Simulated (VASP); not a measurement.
Wanted: the native input for a VASP 6.6.1 run.

| Quantity | Value |
| --- | --- |
| Task | single point |
| Functional | r2SCAN |
| Potentials or basis | VASP PAW PBE potentials, release 64 (Ta_pv, Sn_d) |
| Cutoff | 550 eV |
| k mesh | 6 × 6 × 6, shifted |
| Occupations | fermi-dirac, width 0.1 eV |
| Spin | no spin polarisation |
| Dipole correction | no |
| Further INCAR settings | ALGO = Normal; EDIFF = 1e-06; NBANDS = 20 |

TaSn:

```
Ta Sn
1.0
     0.06311    2.72819    2.71887
     2.75124   -0.00109    2.78307
     2.73185    2.77300    0.01830
Ta Sn
1 1
Direct
  0.95709 0.01159 0.10469
  0.53623 0.48923 0.56093
```

These files were run (other wordings do the same):

POSCAR

```
TaSn
1.0
    0.0631130000      2.7281880000      2.7188730000
    2.7512380000     -0.0010880000      2.7830740000
    2.7318460000      2.7729960000      0.0183050000
Ta Sn
1 1
Direct
    0.9570930000      0.0115900000      0.1046920000
    0.5362270000      0.4892290000      0.5609330000
```

INCAR.step1

```
SYSTEM = TaSn
ALGO = Normal
EDIFF = 1E-5
ENCUT = 550
GGA = PE
GGA_COMPAT = .FALSE.
ISMEAR = -1
LASPH = .TRUE.
LCHARG = .FALSE.
LREAL = .FALSE.
LWAVE = .TRUE.
NBANDS = 20
NELM = 120
PREC = Accurate
SIGMA = 0.1
```

INCAR.step2

```
SYSTEM = TaSn
ALGO = Normal
EDIFF = 1E-6
ENCUT = 550
GGA_COMPAT = .FALSE.
ISIF = 2
ISMEAR = -1
ISTART = 1
LASPH = .TRUE.
LCHARG = .FALSE.
LMIXTAU = .TRUE.
LREAL = .FALSE.
LWAVE = .FALSE.
METAGGA = R2SCAN
NBANDS = 20
NELM = 120
PREC = Accurate
SIGMA = 0.1
```

KPOINTS

```
Automatic mesh
0
Gamma
  6 6 6
  0.5 0.5 0
```

Potentials or basis: VASP PAW PBE potentials, release 64 (Ta_pv, Sn_d).

Command:

```console
$ cat potpaw_PBE.64/Ta_pv/POTCAR potpaw_PBE.64/Sn_d/POTCAR > POTCAR
$ cp INCAR.step1 INCAR
$ mpirun -np 1 vasp_std > vasp.out
$ cp INCAR.step2 INCAR
$ mpirun -np 1 vasp_std > vasp.out
```

It gave:

| Quantity | Value |
| --- | --- |
| Pressure | 16.3 GPa |
| Largest force | 3.058 eV/Å |
| Band gap on the k mesh | zero (an odd number of electrons rules out a gap without spin polarisation) |

Caveat: the stress differs along the axes, from 11 to 22 GPa; the PAW data sets were made with another functional, which shifts forces and pressure a little; spin-orbit coupling is left out, which moves the levels of the heavy elements.

It took 7.6 min on 1 thread of Intel Xeon 8481C, on a shared host, peak memory 0.24 GiB.
